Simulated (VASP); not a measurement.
AlNi (an interface model): single point with PBE

AlNi (an interface model):

```
CELL_PARAMETERS angstrom
2.89308 0.00000 0.00000
0.00000 2.89308 0.00000
0.00000 0.00000 17.35850
ATOMIC_POSITIONS crystal
Al 0.00000 0.00000 0.00000
Al 0.00000 0.00000 0.16667
Al 0.00000 0.00000 0.33333
Al 0.50000 0.50000 0.58333
Al 0.50000 0.50000 0.75000
Al 0.50000 0.50000 0.91667
Ni 0.50000 0.50000 0.08333
Ni 0.50000 0.50000 0.25000
Ni 0.50000 0.50000 0.41667
Ni 0.00000 0.00000 0.50000
Ni 0.00000 0.00000 0.66667
Ni 0.00000 0.00000 0.83333
```

- Program: VASP 6.6.1
- Task: single point
- Functional: PBE
- Potentials or basis: VASP PAW PBE potentials, release 64 (Al, Ni)
- Cutoff: 520 eV
- k mesh: 12 × 12 × 2
- Occupations: gaussian, width 0.1 eV
- Spin: no spin polarisation

```yaml
Pressure: 2.5 GPa
Largest_force: 2.308 eV/Å
Band_gap_on_the_k_mesh: zero (bands 39 and 40 overlap by 1.57 eV)
```

Forces in eV/Å, atoms in the order of the input:
```
Al   0.000  0.000  2.308
Al   0.000  0.000  0.077
Al   0.000  0.000  0.607
Al   0.000  0.000 -0.607
Al   0.000  0.000 -0.077
Al   0.000  0.000 -2.308
Ni   0.000  0.000 -0.421
Ni   0.000  0.000 -0.073
Ni   0.000  0.000 -0.459
Ni   0.000  0.000  0.459
Ni   0.000  0.000  0.073
Ni   0.000  0.000  0.421
```

Stress tensor (GPa, compression positive):
```
3.39 0.00 0.00
0.00 3.39 0.00
0.00 0.00 0.71
```

Levels at points of the mesh, in eV from the Fermi level:
| k point | band 36 | band 37 | band 38 | band 39 | band 40 | band 41 | band 42 | band 43 |
| --- | --- | --- | --- | --- | --- | --- | --- | --- |
| (0.00, 0.00, 0.00) | -0.59 | -0.52 | -0.24 | -0.10 | 2.36 | 2.44 | 4.49 | 4.49 |
| (0.50, 0.00, 0.00) | -0.96 | -0.71 | -0.71 | -0.64 | -0.64 | -0.27 | -0.27 | 1.14 |
| (0.50, 0.50, 0.00) | -0.53 | -0.48 | -0.48 | 0.44 | 0.44 | 0.73 | 0.73 | 1.52 |
| (0.00, 0.00, 0.50) | -0.57 | -0.52 | -0.49 | 0.74 | 0.88 | 4.05 | 4.49 | 4.49 |
| (0.50, 0.00, 0.50) | -0.95 | -0.71 | -0.71 | -0.64 | -0.64 | -0.26 | -0.26 | 1.17 |
| (0.50, 0.50, 0.50) | -0.48 | -0.41 | -0.41 | -0.29 | -0.29 | 1.38 | 1.38 | 1.52 |

Run time: 10 min on 1 thread of Intel(R) Xeon(R) Platinum 8488C (Sapphire Rapids), on a shared host, peak memory 0.46 GiB.

Spin polarisation is off, so any magnetic state and its effect on volume and gap are missing.
